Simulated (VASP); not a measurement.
# SnO (P6_3mc) in VASP: notebook, part 2 of 2

VASP 6.6.1. The steps go on from the part before.

## Step 4: Single point, PBE

Contents of INCAR:

```
PREC     = Accurate       # precision mode
ENCUT    = 600            # plane-wave cutoff, eV
EDIFF    = 1E-6           # SCF threshold, eV
ISMEAR   = 0              # smearing method
SIGMA    = 0.01           # smearing width, eV
LREAL    = F              # projectors in reciprocal space
LASPH    = T              # aspherical terms in the spheres
NELM     = 120            # most SCF steps
ALGO     = Normal         # electronic algorithm
ISIF     = 2              # what is computed and relaxed
LWAVE    = F              # write WAVECAR
LCHARG   = F              # write CHGCAR
GGA      = PE             # functional
NBANDS   = 28             # bands
GGA_COMPAT= F
```

Contents of KPOINTS:

```
regular mesh
0
Gamma
  6 6 2
```

Contents of POSCAR:

```
SnO
1.0
    3.2981563100      0.0000000000      0.0000000000
   -1.6490781550      2.8562871501      0.0000000000
    0.0000000000      0.0000000000      9.2163700436
Sn O
2 2
Direct
    0.3333333333      0.6666666667     -0.0066374661
    0.6666666667      0.3333333333      0.4933625339
    0.3333333333      0.6666666667      0.3816374661
    0.6666666667      0.3333333333      0.8816374661
```

Potentials or basis: VASP PAW PBE potentials, release 64 (Sn_d, O).

Launch:

```sh
$ cat potpaw_PBE.64/Sn_d/POTCAR potpaw_PBE.64/O/POTCAR > POTCAR
$ mpirun -np 1 vasp_std > vasp.out
```

OUTCAR:

```text
PREC = Accurate
   ENCUT = 600
   EDIFF = 1E-6
   ISMEAR = 0
   LREAL = F
   LASPH = T
   NELM = 120
   ISIF = 2
   GGA = PE

 ion  position               nearest neighbor table
   1  0.333  0.667  0.993-   4 2.16   4 2.16   4 2.16
   2  0.667  0.333  0.493-   3 2.16   3 2.16   3 2.16
   3  0.333  0.667  0.382-   2 2.16   2 2.16   2 2.16
   4  0.667  0.333  0.882-   1 2.16   1 2.16   1 2.16

  LATTYP: Found a hexagonal cell.
 ALAT       =     3.2981563100
[... 620 lines left out ...]

  FORCE on cell =-STRESS in cart. coord.  units (eV):
  Direction    XX          YY          ZZ          XY          YZ          ZX
  --------------------------------------------------------------------------------------
  -------------------------------------------------------------------------------------
  Total        2.1210895      2.1210895      1.1186004      0.0000000      0.0000000     -0.0000000
  in kB       39.1414197     39.1414197     20.6420369      0.0000000      0.0000000     -0.0000000
  external PRESSURE =      32.9749588 kB  Pullay stress =       0.0000000 kB

 VOLUME and BASIS-vectors are now :
 -----------------------------------------------------------------------------
  energy-cutoff  :      600.00
  volume of cell :       86.82
      direct lattice vectors                 reciprocal lattice vectors
     3.298156310  0.000000000  0.000000000     0.303199699  0.175052428  0.000000000
    -1.649078155  2.856287150  0.000000000     0.000000000  0.350104856  0.000000000
     0.000000000  0.000000000  9.216370044     0.000000000  0.000000000  0.108502588

 POSITION                                       TOTAL-FORCE (eV/Angst)
 -----------------------------------------------------------------------------------
     -0.00000      1.90419      9.15520         0.000000     -0.000000      0.503755
      1.64908      0.95210      4.54701        -0.000000      0.000000      0.503755
     -0.00000      1.90419      3.51731        -0.000000      0.000000     -0.503755
      1.64908      0.95210      8.12550         0.000000     -0.000000     -0.503755
 -----------------------------------------------------------------------------------
    total drift:                               -0.000000      0.000000      0.000606

  FREE ENERGIE OF THE ION-ELECTRON SYSTEM (eV)
  ---------------------------------------------------
  free  energy   TOTEN  =       -21.4220635937 eV

  energy  without entropy=      -21.4220635937  energy(sigma->0) =      -21.42206359
```

OSZICAR:

```text
N       E                     dE             d eps       ncg     rms          rms(c)
DAV:   1     0.459884983982E+03    0.45988E+03   -0.21867E+04   820   0.221E+03
DAV:   2     0.503713026736E+02   -0.40951E+03   -0.39003E+03   832   0.568E+02
DAV:   3    -0.213362672129E+02   -0.71708E+02   -0.70411E+02   880   0.197E+02
DAV:   4    -0.252824496114E+02   -0.39462E+01   -0.39215E+01   944   0.489E+01
DAV:   5    -0.253699280410E+02   -0.87478E-01   -0.87465E-01   840   0.780E+00    0.120E+01
DAV:   6    -0.216294671497E+02    0.37405E+01   -0.18732E+01  1188   0.501E+01    0.623E+00
DAV:   7    -0.214474704841E+02    0.18200E+00   -0.25701E+00   848   0.103E+01    0.269E+00
DAV:   8    -0.214272102913E+02    0.20260E-01   -0.40367E-01   896   0.398E+00    0.935E-01
DAV:   9    -0.214205034600E+02    0.67068E-02   -0.42245E-02  1240   0.209E+00    0.318E-01
DAV:  10    -0.214230440801E+02   -0.25406E-02   -0.12141E-02   980   0.107E+00    0.235E-01
DAV:  11    -0.214220068415E+02    0.10372E-02   -0.49284E-03  1204   0.676E-01    0.366E-02
DAV:  12    -0.214220592543E+02   -0.52413E-04   -0.63607E-04   800   0.167E-01    0.374E-02
DAV:  13    -0.214220634569E+02   -0.42026E-05   -0.11530E-04  1116   0.951E-02    0.829E-03
DAV:  14    -0.214220632673E+02    0.18965E-06   -0.14812E-05  1004   0.340E-02    0.245E-03
DAV:  15    -0.214220635937E+02   -0.32641E-06   -0.10297E-06   584   0.891E-03
   1 F= -.21422064E+02 E0= -.21422064E+02  d E =-.236629E-43
```

stdout:

```text
POSCAR found type information on POSCAR SnO
 POSCAR found :  2 types and       4 ions
 scaLAPACK will be used
 LDA part: xc-table for (Slater+PW92), standard interpolation
 POSCAR, INCAR and KPOINTS ok, starting setup
 FFT: planning ... GRIDC
 FFT: planning ... GRID_SOFT
 FFT: planning ... GRID
 WAVECAR not read
 entering main loop
```

Run time: 2 min. Hardware: 1 thread of Intel Xeon 8481C, shared host; peak memory 0.25 GiB.

Results:

```yaml
Free_energy: -21.4221 eV
Pressure: 3.3 GPa
Largest_force: 0.504 eV/Å
Band_gap_on_the_k_mesh: 1.39 eV (least direct gap 1.66 eV)
```

Forces on the atoms (eV/Å):
```
Sn   0.000  0.000  0.504
Sn   0.000  0.000  0.504
O    0.000  0.000 -0.504
O    0.000  0.000 -0.504
```

Stress tensor (GPa, compression positive):
```
3.91 0.00 0.00
0.00 3.91 0.00
0.00 0.00 2.06
```

Caveat: the cell stands under pressure; the structure was generated, so it needn't be the stable form of SnO; spin-orbit coupling is left out, which moves the levels of the heavy elements.

## Step 5: Single point, PBEsol

Contents of INCAR:

```
SYSTEM = SnO
PREC = Accurate ; ENCUT = 600
EDIFF = 1E-6 ; ISMEAR = 0
SIGMA = 0.01 ; LREAL = .False.
LASPH = .True. ; NELM = 120
ALGO = Normal ; ISIF = 2
LWAVE = .False. ; LCHARG = .True.
GGA = PS ; LELF = .True.
LVHAR = .True. ; NBANDS = 28
GGA_COMPAT = .False.
```

Contents of KPOINTS:

```
Automatic mesh
0
Gamma
  6 6 2
  0 0 0
```

POSCAR is that of step 4.

Potentials or basis: VASP PAW PBE potentials, release 64 (Sn_d, O).

Launch:

```sh
$ cat potpaw_PBE.64/Sn_d/POTCAR potpaw_PBE.64/O/POTCAR > POTCAR
$ mpirun -np 1 vasp_std > vasp.out
```

OUTCAR:

```text
SYSTEM = SnO
   PREC = Accurate
   ENCUT = 600
   EDIFF = 1E-6
   ISMEAR = 0
   LREAL = .False.
   LASPH = .True.
   NELM = 120
   ISIF = 2
   GGA = PS

 ion  position               nearest neighbor table
   1  0.333  0.667  0.993-   4 2.16   4 2.16   4 2.16
   2  0.667  0.333  0.493-   3 2.16   3 2.16   3 2.16
   3  0.333  0.667  0.382-   2 2.16   2 2.16   2 2.16
   4  0.667  0.333  0.882-   1 2.16   1 2.16   1 2.16

  LATTYP: Found a hexagonal cell.
 ALAT       =     3.2981563100
 C/A-ratio  =     2.7944006218

  Lattice vectors:

 A1 = (   3.2981563100,   0.0000000000,   0.0000000000)
 A2 = (  -1.6490781550,   2.8562871501,   0.0000000000)
 A3 = (   0.0000000000,   0.0000000000,   9.2163700436)

Analysis of symmetry for initial positions (statically):
=====================================================================
 Subroutine PRICEL returns:
 Original cell was already a primitive cell.

 Routine SETGRP: Setting up the symmetry group for a
 hexagonal supercell.

 Subroutine GETGRP returns: Found 12 space group operations
 (whereof  6 operations were pure point group operations)
 out of a pool of 24 trial point group operations.

The static configuration has the point symmetry C_3v.
 The point group associated with its full space group is C_6v.

Analysis of symmetry for dynamics (positions and initial velocities):
=====================================================================
 Subroutine PRICEL returns:
 Original cell was already a primitive cell.

 Routine SETGRP: Setting up the symmetry group for a
 hexagonal supercell.

 Subroutine GETGRP returns: Found 12 space group operations
 (whereof  6 operations were pure point group operations)
 out of a pool of 24 trial point group operations.

The dynamic configuration has the point symmetry C_3v.
 The point group associated with its full space group is C_6v.

 Subroutine INISYM returns: Found 12 space group operations
 (whereof  6 operations are pure point group operations),
[... 108 lines left out ...]
     AMIX     =   0.40;   BMIX     =  1.00
     AMIX_MAG =   1.60;   BMIX_MAG =  1.00
  volume/ion in A,a.u.               =      21.71       146.48
  Fermi-wavevector in a.u.,A,eV,Ry     =   1.264398  2.389366 21.751668  1.598702
  Thomas-Fermi vector in A             =   2.397705
   LORBIT       =      0    0 simple, 1 ext, 2 COOP (PROOUT), +10 PAW based schemes
   GGA     = PS    functional components
   LHFCALC =     F    Hartree Fock is set to
   AEXX    =    0.0000 exact exchange contribution
   IVDW    =     0    specifies the selected vdW correction
   LEPSILON=     F    determine dielectric tensor
   LRPA    =     F    only Hartree local field effects (RPA)
 non-spin polarized calculation
 Gauss-broadening in eV      SIGMA  =   0.01
  energy-cutoff  :      600.00
  volume of cell :       86.82
 maximum number of plane-waves:      2940
 NGX is ok and might be reduce to    28
   NGX = 13   NGY = 13   NGZ = 37

 number of electron      39.9999994 magnetization

 Free energy of the ion-electron system (eV)
  ---------------------------------------------------
  ext. energy  EPLUGINS =         0.00000000
  ---------------------------------------------------
  free energy    TOTEN  =       -22.76359389 eV

  energy without entropy =      -22.76359389  energy(sigma->0) =      -22.76359389

 E-fermi :   3.9346     XC(G=0):  -9.1784

 val. band max:        3.7907226478   @ k =   0.3333   0.3333   0.0000
 cond. band min:       5.1008880087   @ k =   0.0000   0.0000   0.0000
 fundamental gap:      1.3101653609
 Fermi energy:         3.9346086401

 k-point     1 :       0.0000    0.0000    0.0000
  band No.  band energies     occupation
      1     -17.0203      2.00000
      2     -17.0167      2.00000
      3     -17.0161      2.00000
      4     -17.0161      2.00000
      5     -17.0160      2.00000
      6     -17.0160      2.00000
[... 423 lines left out ...]
     27      12.7257      0.00000
     28      12.7257      0.00000

------------------------ aborting loop because EDIFF is reached ----------------------------------------

  FORCE on cell =-STRESS in cart. coord.  units (eV):
  Direction    XX          YY          ZZ          XY          YZ          ZX
  --------------------------------------------------------------------------------------
  -------------------------------------------------------------------------------------
  Total        0.2090068      0.2090068      0.0889903      0.0000000     -0.0000000      0.0000000
  in kB        3.8568970      3.8568970      1.6421779      0.0000000     -0.0000000      0.0000000
  external PRESSURE =       3.1186573 kB  Pullay stress =       0.0000000 kB

 VOLUME and BASIS-vectors are now :
 -----------------------------------------------------------------------------
  energy-cutoff  :      600.00
  volume of cell :       86.82
      direct lattice vectors                 reciprocal lattice vectors
     3.298156310  0.000000000  0.000000000     0.303199699  0.175052428  0.000000000
    -1.649078155  2.856287150  0.000000000     0.000000000  0.350104856  0.000000000
     0.000000000  0.000000000  9.216370044     0.000000000  0.000000000  0.108502588

 POSITION                                       TOTAL-FORCE (eV/Angst)
 -----------------------------------------------------------------------------------
     -0.00000      1.90419      9.15520         0.000000     -0.000000      0.256929
      1.64908      0.95210      4.54701        -0.000000      0.000000      0.256929
     -0.00000      1.90419      3.51731        -0.000000      0.000000     -0.256929
      1.64908      0.95210      8.12550         0.000000     -0.000000     -0.256929
 -----------------------------------------------------------------------------------
    total drift:                               -0.000000      0.000000      0.000795

  FREE ENERGIE OF THE ION-ELECTRON SYSTEM (eV)
  ---------------------------------------------------
  free  energy   TOTEN  =       -22.7635938929 eV

  energy  without entropy=      -22.7635938929  energy(sigma->0) =      -22.76359389
```

Run time: 29 s. Hardware: 1 thread of Intel Xeon (Emerald Rapids), shared host; peak memory 0.24 GiB.

Results:

* Free energy: -22.7636 eV
* Pressure: 0.3 GPa
* Largest force: 0.257 eV/Å
* Band gap on the k mesh: 1.31 eV (least direct gap 1.62 eV)

Forces in eV/Å, atoms in the order of the input:
```
Sn   0.000  0.000  0.257
Sn   0.000  0.000  0.257
O    0.000  0.000 -0.257
O    0.000  0.000 -0.257
```

Stress tensor (GPa, compression positive):
```
0.39 0.00 0.00
0.00 0.39 0.00
0.00 0.00 0.16
```

Caveat: the structure was generated, so it needn't be the stable form of SnO; the PAW data sets were made with another functional, which shifts forces and pressure a little; spin-orbit coupling is left out, which moves the levels of the heavy elements. A k mesh can miss the band edges.

## Step 6: Summary

```csv
level,cutoff (eV),gap on the mesh (eV),pressure (GPa),largest force (eV/Å)
PBEsol,600,1.31,0.3,0.26
r2SCAN,660,1.60,0.4,0.11
PBE,600,1.39,3.3,0.50
```

Alike in all rows: task single point; potentials or basis VASP PAW PBE potentials, release 64 (Sn_d, O); no spin polarisation; cell as given; k mesh 6 × 6 × 2; smearing gaussian 0.01 eV.

On the cell as given the gap runs from 1.31 eV (PBEsol) to 1.60 eV (r2SCAN). The pressure there spans 0.3 GPa (PBEsol) to 3.3 GPa (PBE); a positive pressure means that this level wants a larger cell, a negative one a smaller.

Caveats: the structure was generated, so it needn't be the stable form of SnO; spin-orbit coupling is left out, which moves the levels of the heavy elements; the PAW data sets were made with another functional, which shifts forces and pressure a little (at least some runs); the cell stands under pressure (at least some runs).

Absolute energies hang on the potentials; compare differences alone.
